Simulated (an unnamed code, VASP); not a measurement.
Two plane-wave programs on BRu4

The input INCAR:

```
SYSTEM = BRu4
ALGO = Normal
EDIFF = 1E-6
ENCUT = 500
GGA = PE
GGA_COMPAT = .FALSE.
ISIF = 2
ISMEAR = 0
ISPIN = 2
LASPH = .TRUE.
LCHARG = .FALSE.
LMAXMIX = 4
LORBIT = 11
LREAL = .FALSE.
LWAVE = .FALSE.
MAGMOM = 0 1 1 1 1
NBANDS = 42
NELM = 200
PREC = Accurate
SIGMA = 0.1
```

File KPOINTS:

```
k-points
0
G
  6 6 6
  0 0 0
```

The input POSCAR:

```
BRu4
1.0
   -3.3442553105      3.3442553105      1.3643068263
    3.3442553105     -3.3442553105      1.3643068263
    3.3442553105      3.3442553105     -1.3643068263
B Ru
1 4
Direct
    0.0000000000      0.0000000000      0.0000000000
    0.4207808668      0.2348900792      0.6556709461
    0.7651099208      0.4207808668      0.1858907876
    0.2348900792      0.5792191332      0.8141092124
    0.5792191332      0.7651099208      0.3443290539
```

Input for the unnamed code:

```yaml
crystal:
  lattice:
    - [-3.3442553105, 3.3442553105, 1.3643068263]
    - [3.3442553105, -3.3442553105, 1.3643068263]
    - [3.3442553105, 3.3442553105, -1.3643068263]
  atoms:
    - { symbol: B, position: [0.0, 0.0, 0.0] }
    - { symbol: Ru, position: [0.4207808668, 0.2348900792, 0.6556709461], spin: 1.0 }
    - { symbol: Ru, position: [0.7651099208, 0.4207808668, 0.1858907876], spin: 1.0 }
    - { symbol: Ru, position: [0.2348900792, 0.5792191332, 0.8141092124], spin: 1.0 }
    - { symbol: Ru, position: [0.5792191332, 0.7651099208, 0.3443290539], spin: 1.0 }
basis:
  ecutwfc: 420
kpoints:
  mp_grid: { grid: [6, 6, 6] }
hamiltonian:
  xc: pbe
scf:
  occupations: { method: gaussian, width: 0.1 }
  lower_state_search: "off"
output:
  forces: true
  stress: true
  eigenvalues: true
  populations: true
magnetization:
  spin_polarized: true
```

Alike in both runs: task single point; functional PBE; k mesh 6 × 6 × 6; occupations gaussian, width 0.1 eV; collinear spin.

|  | VASP | unnamed code |
| --- | --- | --- |
| version | VASP 6.6.1 | unnamed code |
| potentials or method | VASP PAW PBE potentials, release 64 (B, Ru_pv) | scalar-relativistic, plane waves, PAW |
| plane-wave cutoff (eV) | 500 | 420 |
| valence electrons in the cell | 59 | 67 |

|  | VASP | unnamed code | unnamed code less VASP |
| --- | --- | --- | --- |
| gap on the k mesh at the Fermi level (eV) | none | none | - |
| pressure (GPa) | 0.6 | 0.7 | +0.03 |
| traceless stress, the component that is largest in VASP (GPa) | 2.01 | 2.02 | +0.018 |
| rms of the force components (eV/Å) | 0.140 | 0.135 | -0.0053 |
| net moment per atom (μB) | 0.00 | 0.00 | 0.000 |

Atom by atom the forces differ by 0.005 eV/Å (rms over components). A gap of «none» marks a metal or a gap that the smearing closes. VASP's potentials hold 59 valence electrons a cell and the unnamed code's 67, so a difference there can come from the potentials and not from the codes. The unnamed code's warnings: seeded moment not kept.

The k mesh is coarse, so the values compare programs but aren't converged.

Time and hardware:

- unnamed code: 9 s of wall time on 1 thread of an Intel Xeon 6975P-C (Granite Rapids), started by `dft run input.yaml --threads 1 --pin off --max-ram 2560MiB --backend cpu --events-out ev --progress --plain --runs-dir out`.

Each time is that of a single run on a shared host, so it is rough. A run may also have computed things that aren't shown. The unnamed code was a development build.
